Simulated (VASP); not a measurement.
# MgS (I4/mmm) in VASP: a series of runs

MgS is run at these levels: PBE; tasks: single point.

All numbers are computed with VASP 6.6.1; they aren't measurements. Logs are shortened: lines on timing, memory, paths and dates and some standing lists are left out, and cuts for length are marked.

### 1 The cell of the first run

Symmetry: I4/mmm, No. 139, tetragonal system. Conventional cell: a = 3.673 Å, b = 3.673 Å, c = 5.257 Å, α = 90.00°, β = 90.00°, γ = 90.00°. Within 3.4 Å of Mg (site symmetry 4/mmm) lie 6 S at 2.60 to 2.63 Å. Within 3.4 Å of S (site symmetry 4/mmm) lie 6 Mg at 2.60 to 2.63 Å.

### 2 Single point, PBE

Contents of INCAR:

```
SYSTEM = MgS
PREC = Accurate ; ENCUT = 600
EDIFF = 1E-6 ; ISMEAR = 0
SIGMA = 0.02 ; LREAL = .FALSE.
LASPH = .TRUE. ; NELM = 120
ALGO = Normal ; ISIF = 2
LWAVE = .FALSE. ; LCHARG = .FALSE.
GGA = PE ; NBANDS = 16
GGA_COMPAT = .FALSE.
```

Contents of KPOINTS:

```
regular mesh
0
G
  6 6 4
  0 0 0
```

Contents of POSCAR:

```
MgS
1.0
    3.6734772213      0.0000000000      0.0000000000
    0.0000000000      3.6734772213      0.0000000000
    0.0000000000      0.0000000000      5.2572732794
Mg S
2 2
Direct
    0.0000000000      0.0000000000      0.0000000000
    0.5000000000      0.5000000000      0.5000000000
    0.5000000000      0.5000000000      0.0000000000
    0.0000000000      0.0000000000      0.5000000000
```

Potentials or basis: VASP PAW PBE potentials, release 64 (Mg, S).

Run with:

```bash
> cat potpaw_PBE.64/Mg/POTCAR potpaw_PBE.64/S/POTCAR > POTCAR
> mpirun -np 1 vasp_std > vasp.out
```

OUTCAR:

```text
SYSTEM = MgS
   PREC = Accurate
   ENCUT = 600
   EDIFF = 1E-6
   ISMEAR = 0
   LREAL = .FALSE.
   LASPH = .TRUE.
   NELM = 120
   ISIF = 2
   GGA = PE

 ion  position               nearest neighbor table
   1  0.000  0.000  0.000-   3 2.60   3 2.60   3 2.60   3 2.60   4 2.63   4 2.63
   2  0.500  0.500  0.500-   4 2.60   4 2.60   4 2.60   4 2.60   3 2.63   3 2.63
   3  0.500  0.500  0.000-   1 2.60   1 2.60   1 2.60   1 2.60   2 2.63   2 2.63
   4  0.000  0.000  0.500-   2 2.60   2 2.60   2 2.60   2 2.60   1 2.63   1 2.63

  LATTYP: Found a simple tetragonal cell.
 ALAT       =     3.6734772213
 C/A-ratio  =     1.4311435631

  Lattice vectors:

 A1 = (   3.6734772213,   0.0000000000,   0.0000000000)
 A2 = (   0.0000000000,   3.6734772213,   0.0000000000)
 A3 = (   0.0000000000,   0.0000000000,   5.2572732794)

Analysis of symmetry for initial positions (statically):
=====================================================================
 Subroutine PRICEL returns following result:

  LATTYP: Found a body centered tetragonal cell.
 ALAT       =     3.6734772213
 C/A-ratio  =     1.4311435631

  Lattice vectors:

 A1 = (   1.8367386107,  -1.8367386106,  -2.6286366397)
 A2 = (  -1.8367386107,   1.8367386106,  -2.6286366397)
 A3 = (   1.8367386107,   1.8367386107,   2.6286366397)

   2 primitive cells build up your supercell.

 Routine SETGRP: Setting up the symmetry group for a
 simple tetragonal supercell.

 Subroutine GETGRP returns: Found 16 space group operations
 (whereof 16 operations were pure point group operations)
 out of a pool of 16 trial point group operations.

The static configuration has the point symmetry D_4h.

Analysis of symmetry for dynamics (positions and initial velocities):
=====================================================================
 Subroutine PRICEL returns following result:

  LATTYP: Found a body centered tetragonal cell.
 ALAT       =     3.6734772213
 C/A-ratio  =     1.4311435631

  Lattice vectors:

 A1 = (   1.8367386107,  -1.8367386106,  -2.6286366397)
 A2 = (  -1.8367386107,   1.8367386106,  -2.6286366397)
 A3 = (   1.8367386107,   1.8367386107,   2.6286366397)

[... 104 lines left out ...]
   LNONCOLLINEAR =      F non collinear calculations
   LSORBIT =      F    spin-orbit coupling
   LASPH  =      T    aspherical Exc in radial PAW
   ENCUT  =  600.0 eV  44.10 Ry    6.64 a.u.   7.34  7.34 10.50*2*pi/ulx,y,z
   NELM   =    120;   NELMIN=  2; NELMDL= -5     # of ELM steps
   EDIFF  = 0.1E-05   stopping-criterion for ELM
   LREAL  =      F    real-space projection
   EDIFFG = 0.1E-04   stopping-criterion for IOM
   NSW    =      0    number of steps for IOM
   IBRION =     -1    ionic relax: 0-MD 1-quasi-New 2-CG
   NFREE  =      0    steps in history (QN), initial steepest desc. (CG)
   ISIF   =      2    stress and relaxation
   ISYM   =      2    0-nonsym 1-usesym 2-fastsym
   POTIM  = 0.5000    time-step for ionic-motion
   TEBEG  =    0.0;   TEEND  =   0.0 temperature during run
   PSTRESS=    0.0 pullay stress
   NELECT =      16.0000    total number of electrons
   NUPDOWN=      -1.0000    fix difference up-down
   EMIN   =  10.00;   EMAX   =-10.00  energy-range for DOS
   EFERMI =   0.00;   METHOD = LEGACY
   ISMEAR =     0;   SIGMA  =   0.02  broadening in eV -4-tet -1-fermi 0-gaus
   EFERMI_NEDOS =   21; number of points for ismear=-14 and -15
   IALGO  =     38    algorithm
   IMIX   =      4    mixing-type and parameters
     AMIX     =   0.40;   BMIX     =  1.00
     AMIX_MAG =   1.60;   BMIX_MAG =  1.00
  volume/ion in A,a.u.               =      17.74       119.69
  Fermi-wavevector in a.u.,A,eV,Ry     =   0.996498  1.883108 13.510696  0.993008
  Thomas-Fermi vector in A             =   2.128590
   LORBIT       =      0    0 simple, 1 ext, 2 COOP (PROOUT), +10 PAW based schemes
   GGA     = PE    functional components
   LHFCALC =     F    Hartree Fock is set to
   AEXX    =    0.0000 exact exchange contribution
   IVDW    =     0    specifies the selected vdW correction
   LEPSILON=     F    determine dielectric tensor
   LRPA    =     F    only Hartree local field effects (RPA)
 non-spin polarized calculation
 Gauss-broadening in eV      SIGMA  =   0.02
  energy-cutoff  :      600.00
  volume of cell :       70.94
 maximum number of plane-waves:      2405
 NGX is ok and might be reduce to    30

 number of electron      16.0000001 magnetization

 Free energy of the ion-electron system (eV)
  ---------------------------------------------------
  ext. energy  EPLUGINS =         0.00000000
  ---------------------------------------------------
  free energy    TOTEN  =       -17.00270381 eV

  energy without entropy =      -17.00270381  energy(sigma->0) =      -17.00270381

 E-fermi :   3.8562     XC(G=0):  -9.6584

 val. band max:        3.6952526616   @ k =   0.0000   0.0000   0.0000
 cond. band min:       6.4019158015   @ k =   0.5000   0.5000   0.0000
 fundamental gap:      2.7066631399
 Fermi energy:         3.8561896792

 k-point     1 :       0.0000    0.0000    0.0000
  band No.  band energies     occupation
      1      -8.9645      2.00000
      2      -7.3417      2.00000
      3      -0.5014      2.00000
      4       2.0303      2.00000
      5       2.0303      2.00000
      6       3.6448      2.00000
[... 433 lines left out ...]
      3      -1.1293      2.00000
      4      -1.1293      2.00000
      5       3.0636      2.00000
      6       3.0636      2.00000
[... 8 lines left out ...]
     15      13.6974      0.00000
     16      13.6974      0.00000

 [... further k-points ...]

------------------------ aborting loop because EDIFF is reached ----------------------------------------

  FORCE on cell =-STRESS in cart. coord.  units (eV):
  Direction    XX          YY          ZZ          XY          YZ          ZX
  --------------------------------------------------------------------------------------
  -------------------------------------------------------------------------------------
  Total        0.3407310      0.3407310     -0.2007023      0.0000000      0.0000000      0.0000000
  in kB        7.6949703      7.6949703     -4.5326021      0.0000000      0.0000000      0.0000000
  external PRESSURE =       3.6191128 kB  Pullay stress =       0.0000000 kB

 VOLUME and BASIS-vectors are now :
 -----------------------------------------------------------------------------
  energy-cutoff  :      600.00
  volume of cell :       70.94
      direct lattice vectors                 reciprocal lattice vectors
     3.673477221  0.000000000  0.000000000     0.272221642  0.000000000  0.000000000
     0.000000000  3.673477221  0.000000000     0.000000000  0.272221642  0.000000000
     0.000000000  0.000000000  5.257273279     0.000000000  0.000000000  0.190212672

 POSITION                                       TOTAL-FORCE (eV/Angst)
 -----------------------------------------------------------------------------------
      0.00000      0.00000      0.00000         0.000000      0.000000     -0.000000
      1.83674      1.83674      2.62864        -0.000000     -0.000000      0.000000
      1.83674      1.83674      0.00000         0.000000      0.000000      0.000000
      0.00000      0.00000      2.62864         0.000000      0.000000     -0.000000
 -----------------------------------------------------------------------------------
    total drift:                                0.000000      0.000000      0.000000

  FREE ENERGIE OF THE ION-ELECTRON SYSTEM (eV)
  ---------------------------------------------------
  free  energy   TOTEN  =       -17.0027038109 eV

  energy  without entropy=      -17.0027038109  energy(sigma->0) =      -17.00270381
```

OSZICAR:

```text
N       E                     dE             d eps       ncg     rms          rms(c)
DAV:   1     0.623709933591E+02    0.62371E+02   -0.69331E+03   960   0.932E+02
DAV:   2    -0.128998424487E+02   -0.75271E+02   -0.68153E+02  1400   0.145E+02
DAV:   3    -0.177731742075E+02   -0.48733E+01   -0.48507E+01  1336   0.399E+01
DAV:   4    -0.178204672691E+02   -0.47293E-01   -0.47286E-01  1152   0.477E+00
DAV:   5    -0.178211693883E+02   -0.70212E-03   -0.70210E-03  1296   0.590E-01    0.620E+00
DAV:   6    -0.170827776211E+02    0.73839E+00   -0.10190E+00  1000   0.483E+00    0.466E+00
DAV:   7    -0.170031226493E+02    0.79655E-01   -0.34987E-01  1168   0.287E+00    0.311E+00
DAV:   8    -0.170038824154E+02   -0.75977E-03   -0.32563E-02  1120   0.114E+00    0.175E+00
DAV:   9    -0.170026564758E+02    0.12259E-02   -0.30675E-03  1120   0.383E-01    0.268E-01
DAV:  10    -0.170027176317E+02   -0.61156E-04   -0.55248E-04  1160   0.115E-01    0.487E-02
DAV:  11    -0.170027042791E+02    0.13353E-04   -0.51433E-05  1136   0.368E-02    0.386E-02
DAV:  12    -0.170027038109E+02    0.46817E-06   -0.35535E-06  1168   0.102E-02
   1 F= -.17002704E+02 E0= -.17002704E+02  d E =-.592569E-32
```

stdout:

```text
POSCAR found type information on POSCAR MgS
 POSCAR found :  2 types and       4 ions
 scaLAPACK will be used
 LDA part: xc-table for (Slater+PW92), standard interpolation
 POSCAR, INCAR and KPOINTS ok, starting setup
 FFT: planning ... GRIDC
 FFT: planning ... GRID_SOFT
 FFT: planning ... GRID
 WAVECAR not read
 entering main loop
```

It used 31 s of CPU time on 1 thread of Intel Xeon 8481C (shared host).

Results:

- Free energy: -17.0027 eV
- Pressure: 0.4 GPa
- Band gap on the k mesh: 2.71 eV

Stress tensor (GPa, compression positive):
```
 0.77  0.00  0.00
 0.00  0.77  0.00
 0.00  0.00 -0.45
```

Levels at points of the mesh, in eV from the valence-band top:
```
           k point  band 4  band 5  band 6  band 7  band 8  band 9  band 10  band 11  band 12  band 13
(0.00, 0.00, 0.00)   -1.67   -1.67   -0.05   -0.05    0.00    2.77     3.62     4.41     7.84     7.97
(0.50, 0.00, 0.00)   -3.75   -2.32   -2.32   -0.63   -0.63    5.68     5.68     7.49     7.49     7.81
(0.50, 0.50, 0.00)   -4.18   -1.77   -1.77   -1.67   -1.67    2.71     2.71     4.37     4.37    11.94
(0.00, 0.00, 0.50)   -2.55   -0.98   -0.98   -0.98   -0.98    4.92     4.92     5.61     5.61     8.09
(0.50, 0.00, 0.50)   -4.82   -0.63   -0.63   -0.60   -0.60    4.50     4.50     6.81     6.81     6.93
(0.50, 0.50, 0.50)   -3.25   -3.25   -3.25   -2.32   -2.32    5.12     5.12     7.86     7.86     7.86
```

(Continued in part 2 of 2.)
